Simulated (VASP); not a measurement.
# Re2F (P4/nmm) in VASP: notebook

Re2F is run at these levels: PBE; tasks: single point.

Everything below comes from runs of VASP 6.6.1. Logs are shortened: lines on timing, memory, paths and dates and some standing lists are left out, and cuts for length are marked.

## (1) The cell of the first run

The structure is tetragonal, space group P4/nmm (No. 129). Conventional cell: a = 4.031 Å, b = 4.031 Å, c = 7.678 Å, α = 90.00°, β = 90.00°, γ = 90.00°. Re (site symmetry -4m2) has 8 Re at 2.51 to 2.85 Å within 3.3 Å. Re (site symmetry 4mm) has 1 F at 1.87 Å and 4 Re at 2.51 Å within 2.6 Å. F (site symmetry 4mm) has 1 Re at 1.87 Å within 2.5 Å.

## (2) Single point, PBE

INCAR reads:

```
PREC = Accurate
ENCUT = 520
EDIFF = 1E-6
ISMEAR = 0
SIGMA = 0.1
LREAL = False
LASPH = True
NELM = 80
ALGO = Fast
ISIF = 2
LWAVE = False
LCHARG = False
GGA = PE
NBANDS = 30
```

KPOINTS reads:

```
regular mesh
0
Gamma
  10 10 6
```

POSCAR reads:

```
Re2F
1.0
    4.0307308541      0.0000000000      0.0000000000
    0.0000000000      4.0307308541      0.0000000000
    0.0000000000      0.0000000000      7.6775198334
Re F
4 2
Direct
    0.0000000000      0.0000000000      0.0000000000
    0.5000000000      0.5000000000      0.0000000000
    0.0000000000      0.5000000000      0.1946218566
    0.5000000000      0.0000000000      0.8053781434
    0.0000000000      0.5000000000      0.4385835940
    0.5000000000      0.0000000000      0.5614164060
```

Potentials or basis: VASP PAW PBE potentials, release 64 (Re, F).

The run is started by

```console
$ cat potpaw_PBE.64/Re/POTCAR potpaw_PBE.64/F/POTCAR > POTCAR
$ mpirun -np 1 vasp_std > vasp.out
```

OUTCAR:

```text
PREC = Accurate
   ENCUT = 520
   EDIFF = 1E-6
   ISMEAR = 0
   LREAL = False
   LASPH = True
   NELM = 80
   ISIF = 2
   GGA = PE

 ion  position               nearest neighbor table
   1  0.000  0.000  0.000-   3 2.51   4 2.51   3 2.51   4 2.51   2 2.85   2 2.85   2 2.85   2 2.85

   2  0.500  0.500  0.000-   3 2.51   4 2.51   4 2.51   3 2.51   1 2.85   1 2.85   1 2.85   1 2.85

   3  0.000  0.500  0.195-   5 1.87   2 2.51   1 2.51   1 2.51   2 2.51
   4  0.500  0.000  0.805-   6 1.87   2 2.51   1 2.51   2 2.51   1 2.51
   5  0.000  0.500  0.439-   3 1.87
   6  0.500  0.000  0.561-   4 1.87

  LATTYP: Found a simple tetragonal cell.
 ALAT       =     4.0307308541
 C/A-ratio  =     1.9047463379

  Lattice vectors:

 A1 = (   4.0307308541,   0.0000000000,   0.0000000000)
 A2 = (   0.0000000000,   4.0307308541,   0.0000000000)
 A3 = (   0.0000000000,   0.0000000000,   7.6775198334)

Analysis of symmetry for initial positions (statically):
=====================================================================
 Subroutine PRICEL returns:
 Original cell was already a primitive cell.

 Routine SETGRP: Setting up the symmetry group for a
 simple tetragonal supercell.

 Subroutine GETGRP returns: Found 16 space group operations
 (whereof  8 operations were pure point group operations)
 out of a pool of 16 trial point group operations.

The static configuration has the point symmetry D_2d.
 The point group associated with its full space group is D_4h.

Analysis of symmetry for dynamics (positions and initial velocities):
=====================================================================
 Subroutine PRICEL returns:
 Original cell was already a primitive cell.

 Routine SETGRP: Setting up the symmetry group for a
 simple tetragonal supercell.

 Subroutine GETGRP returns: Found 16 space group operations
 (whereof  8 operations were pure point group operations)
 out of a pool of 16 trial point group operations.

The dynamic configuration has the point symmetry D_2d.
 The point group associated with its full space group is D_4h.

 Subroutine INISYM returns: Found 16 space group operations
 (whereof  8 operations are pure point group operations),
 and found     1 'primitive' translations

----------------------------------------------------------------------------------------

                                     Primitive cell

  volume of cell :     124.7351

  direct lattice vectors                    reciprocal lattice vectors
     4.030730854  0.000000000  0.000000000     0.248093965  0.000000000  0.000000000
     0.000000000  4.030730854  0.000000000     0.000000000  0.248093965  0.000000000
     0.000000000  0.000000000  7.677519833     0.000000000  0.000000000  0.130250396

  length of vectors
     4.030730854  4.030730854  7.677519833     0.248093965  0.248093965  0.130250396

  position of ions in fractional coordinates (direct lattice)
     0.000000000  0.000000000  0.000000000
     0.500000000  0.500000000  0.000000000
     0.000000000  0.500000000  0.194621857
     0.500000000  0.000000000  0.805378143
     0.000000000  0.500000000  0.438583594
     0.500000000  0.000000000  0.561416406

  ion indices of the primitive-cell ions
   primitive index   ion index
                 1           1
                 2           2
                 3           3
                 4           4
                 5           5
                 6           6

----------------------------------------------------------------------------------------

 KPOINTS: regular mesh

Automatic generation of k-mesh.
 Grid dimensions read from file:
 generate k-points for:   10   10    6

 Generating k-lattice:

  Cartesian coordinates                     Fractional coordinates (reciprocal lattice)
     0.024809397  0.000000000  0.000000000     0.100000000  0.000000000  0.000000000
     0.000000000  0.024809397  0.000000000     0.000000000  0.100000000  0.000000000
     0.000000000  0.000000000  0.021708399     0.000000000  0.000000000  0.166666667

  Length of vectors
     0.024809397  0.024809397  0.021708399

  Shift w.r.t. Gamma in fractional coordinates (k-lattice)
     0.000000000  0.000000000  0.000000000

 Subroutine IBZKPT returns following result:
 ===========================================

 Found     84 irreducible k-points:

 Following reciprocal coordinates:
            Coordinates               Weight
  0.000000  0.000000  0.000000      1.000000
  0.100000  0.000000  0.000000      4.000000
  0.200000  0.000000  0.000000      4.000000
  0.300000  0.000000  0.000000      4.000000
  0.400000  0.000000  0.000000      4.000000
  0.500000  0.000000  0.000000      2.000000
[... 16 lines left out ...]
  0.100000  0.000000  0.166667      8.000000
  0.200000  0.000000  0.166667      8.000000
 [... further k-points ...]
   k-points           NKPTS =     84   k-points in BZ     NKDIM =     84   number of bands    NBANDS=     30
   number of dos      NEDOS =    301   number of ions     NIONS =      6
   total plane-waves  NPLWV =  54000
   dimension x,y,z NGX =    30 NGY =   30 NGZ =   60
   dimension x,y,z NGXF=    60 NGYF=   60 NGZF=  120
   ions per type =               4   2
   NGX,Y,Z   is equivalent  to a cutoff of  12.37, 12.37, 12.99 a.u.
   NGXF,Y,Z  is equivalent  to a cutoff of  24.75, 24.75, 25.98 a.u.
 SYSTEM =  unknown system
   PREC   = accura    normal or accurate (medium, high low for compatibility)
   ISTART =      0    job   : 0-new  1-cont  2-samecut
   ICHARG =      2    charge: 1-file 2-atom 10-const
   ISPIN  =      1    spin polarized calculation?
   LNONCOLLINEAR =      F non collinear calculations
   LSORBIT =      F    spin-orbit coupling
   LASPH  =      T    aspherical Exc in radial PAW
   ENCUT  =  520.0 eV  38.22 Ry    6.18 a.u.   7.49  7.49 14.28*2*pi/ulx,y,z
   NELM   =     80;   NELMIN=  2; NELMDL= -5     # of ELM steps
   EDIFF  = 0.1E-05   stopping-criterion for ELM
   LREAL  =      F    real-space projection
   EDIFFG = 0.1E-04   stopping-criterion for IOM
   NSW    =      0    number of steps for IOM
   IBRION =     -1    ionic relax: 0-MD 1-quasi-New 2-CG
   NFREE  =      0    steps in history (QN), initial steepest desc. (CG)
   ISIF   =      2    stress and relaxation
   ISYM   =      2    0-nonsym 1-usesym 2-fastsym
   POTIM  = 0.5000    time-step for ionic-motion
   TEBEG  =    0.0;   TEEND  =   0.0 temperature during run
   PSTRESS=    0.0 pullay stress
   NELECT =      42.0000    total number of electrons
   NUPDOWN=      -1.0000    fix difference up-down
   EMIN   =  10.00;   EMAX   =-10.00  energy-range for DOS
   EFERMI =   0.00;   METHOD = LEGACY
   ISMEAR =     0;   SIGMA  =   0.10  broadening in eV -4-tet -1-fermi 0-gaus
   EFERMI_NEDOS =   21; number of points for ismear=-14 and -15
   IALGO  =     68    algorithm
   IMIX   =      4    mixing-type and parameters
     AMIX     =   0.40;   BMIX     =  1.00
     AMIX_MAG =   1.60;   BMIX_MAG =  1.00
  volume/ion in A,a.u.               =      20.79       140.29
  Fermi-wavevector in a.u.,A,eV,Ry     =   1.138925  2.152256 17.648795  1.297150
  Thomas-Fermi vector in A             =   2.275629
   LORBIT       =      0    0 simple, 1 ext, 2 COOP (PROOUT), +10 PAW based schemes
   GGA     = PE    functional components
   LHFCALC =     F    Hartree Fock is set to
   AEXX    =    0.0000 exact exchange contribution
   IVDW    =     0    specifies the selected vdW correction
   LEPSILON=     F    determine dielectric tensor
   LRPA    =     F    only Hartree local field effects (RPA)
 non-spin polarized calculation
 RMM-DIIS sequential band-by-band and
 Gauss-broadening in eV      SIGMA  =   0.10
  energy-cutoff  :      520.00
  volume of cell :      124.74
 maximum number of plane-waves:      3396
 NGX is ok and might be reduce to    30

 number of electron      41.9999965 magnetization

 Free energy of the ion-electron system (eV)
  ---------------------------------------------------
  ext. energy  EPLUGINS =         0.00000000
  ---------------------------------------------------
  free energy    TOTEN  =       -55.78828032 eV

  energy without entropy =      -55.76185810  energy(sigma->0) =      -55.77506921

 E-fermi :   2.5384     XC(G=0):  -9.7058

 val. band max:        2.5270845863   @ k =   0.5000   0.4000   0.1667
 cond. band min:       2.5446670180   @ k =   0.5000   0.4000   0.0000
 fundamental gap:      0.0175824317
 Fermi energy:         2.5383751967

 k-point     1 :       0.0000    0.0000    0.0000
  band No.  band energies     occupation
      1     -21.7307      2.00000
      2     -21.5426      2.00000
      3      -5.6901      2.00000
      4      -4.6832      2.00000
      5      -4.0005      2.00000
      6      -3.2962      2.00000
[... 22 lines left out ...]
     29       6.1336      0.00000
     30       6.6544      0.00000

 k-point     2 :       0.1000    0.0000    0.0000
  band No.  band energies     occupation
      1     -21.7257      2.00000
      2     -21.5468      2.00000
      3      -5.5870      2.00000
      4      -4.6584      2.00000
      5      -3.9706      2.00000
      6      -3.3209      2.00000
[... 22 lines left out ...]
     29       6.0695      0.00000
     30       6.7825      0.00000

 k-point     3 :       0.2000    0.0000    0.0000
  band No.  band energies     occupation
      1     -21.7111      2.00000
      2     -21.5586      2.00000
      3      -5.3048      2.00000
      4      -4.5980      2.00000
      5      -3.8662      2.00000
      6      -3.3603      2.00000
[... 22 lines left out ...]
     29       6.1744      0.00000
     30       7.1140      0.00000

 k-point     4 :       0.3000    0.0000    0.0000
  band No.  band energies     occupation
      1     -21.6885      2.00000
      2     -21.5777      2.00000
      3      -4.9437      2.00000
      4      -4.5359      2.00000
      5      -3.6249      2.00000
      6      -3.3641      2.00000
[... 22 lines left out ...]
     29       5.3099      0.00000
     30       7.2308      0.00000

 k-point     5 :       0.4000    0.0000    0.0000
  band No.  band energies     occupation
      1     -21.6610      2.00000
      2     -21.6026      2.00000
      3      -4.6675      2.00000
      4      -4.5072      2.00000
      5      -3.3168      2.00000
      6      -3.1905      2.00000
[... 22 lines left out ...]
     29       4.9006      0.00000
     30       5.0749      0.00000
[... 526 lines left out ...]
     29       5.4340      0.00000
     30       5.5335      0.00000

 k-point    22 :       0.0000    0.0000    0.1667
  band No.  band energies     occupation
      1     -21.7306      2.00000
      2     -21.5429      2.00000
      3      -5.7139      2.00000
      4      -4.6877      2.00000
      5      -3.9419      2.00000
      6      -3.3178      2.00000
[... 22 lines left out ...]
     29       6.3677      0.00000
     30       7.2312      0.00000

 k-point    23 :       0.1000    0.0000    0.1667
  band No.  band energies     occupation
      1     -21.7254      2.00000
      2     -21.5469      2.00000
      3      -5.6107      2.00000
      4      -4.6639      2.00000
      5      -3.9162      2.00000
      6      -3.3343      2.00000
[... 22 lines left out ...]
     29       6.2326      0.00000
     30       7.2886      0.00000

 k-point    24 :       0.2000    0.0000    0.1667
  band No.  band energies     occupation
      1     -21.7109      2.00000
      2     -21.5588      2.00000
      3      -5.3272      2.00000
      4      -4.6052      2.00000
      5      -3.8306      2.00000
      6      -3.3481      2.00000
[... 22 lines left out ...]
     29       5.8666      0.00000
     30       7.5942      0.00000

 [... further k-points ...]

------------------------ aborting loop because EDIFF is reached ----------------------------------------

  FORCE on cell =-STRESS in cart. coord.  units (eV):
  Direction    XX          YY          ZZ          XY          YZ          ZX
  --------------------------------------------------------------------------------------
  -------------------------------------------------------------------------------------
  Total       -0.7686457     -0.7686457      0.9094278      0.0000000      0.0000000      0.0000000
  in kB       -9.8729790     -9.8729790     11.6812759      0.0000000      0.0000000      0.0000000
  external PRESSURE =      -2.6882274 kB  Pullay stress =       0.0000000 kB

 VOLUME and BASIS-vectors are now :
 -----------------------------------------------------------------------------
  energy-cutoff  :      520.00
  volume of cell :      124.74
      direct lattice vectors                 reciprocal lattice vectors
     4.030730854  0.000000000  0.000000000     0.248093965  0.000000000  0.000000000
     0.000000000  4.030730854  0.000000000     0.000000000  0.248093965  0.000000000
     0.000000000  0.000000000  7.677519833     0.000000000  0.000000000  0.130250396

 POSITION                                       TOTAL-FORCE (eV/Angst)
 -----------------------------------------------------------------------------------
      0.00000      0.00000      0.00000         0.000000      0.000000     -0.000000
      2.01537      2.01537      0.00000         0.000000     -0.000000     -0.000000
      0.00000      2.01537      1.49421         0.000000     -0.000000     -0.711050
      2.01537      0.00000      6.18331         0.000000      0.000000      0.711050
      0.00000      2.01537      3.36723         0.000000      0.000000      0.468943
      2.01537      0.00000      4.31029         0.000000      0.000000     -0.468943
 -----------------------------------------------------------------------------------
    total drift:                                0.000000      0.000000      0.000000

  FREE ENERGIE OF THE ION-ELECTRON SYSTEM (eV)
  ---------------------------------------------------
  free  energy   TOTEN  =       -55.7882803183 eV

  energy  without entropy=      -55.7618580997  energy(sigma->0) =      -55.77506921
```

Wall time 10 min (1 thread of Oxide Virtual Turin-like, shared host); peak memory 0.36 GiB.

Results:

* Free energy: -55.7883 eV
* Pressure: -0.3 GPa
* Largest force: 0.711 eV/Å
* Band gap on the k mesh: zero (bands 21 and 22 overlap by 1.02 eV)

Forces on the atoms (eV/Å):
```
Re   0.000  0.000  0.000
Re   0.000  0.000  0.000
Re   0.000  0.000 -0.711
Re   0.000  0.000  0.711
F    0.000  0.000  0.469
F    0.000  0.000 -0.469
```

Caveat: spin-orbit coupling is left out, which moves the levels of the heavy elements.

[end of part 1 of 2]
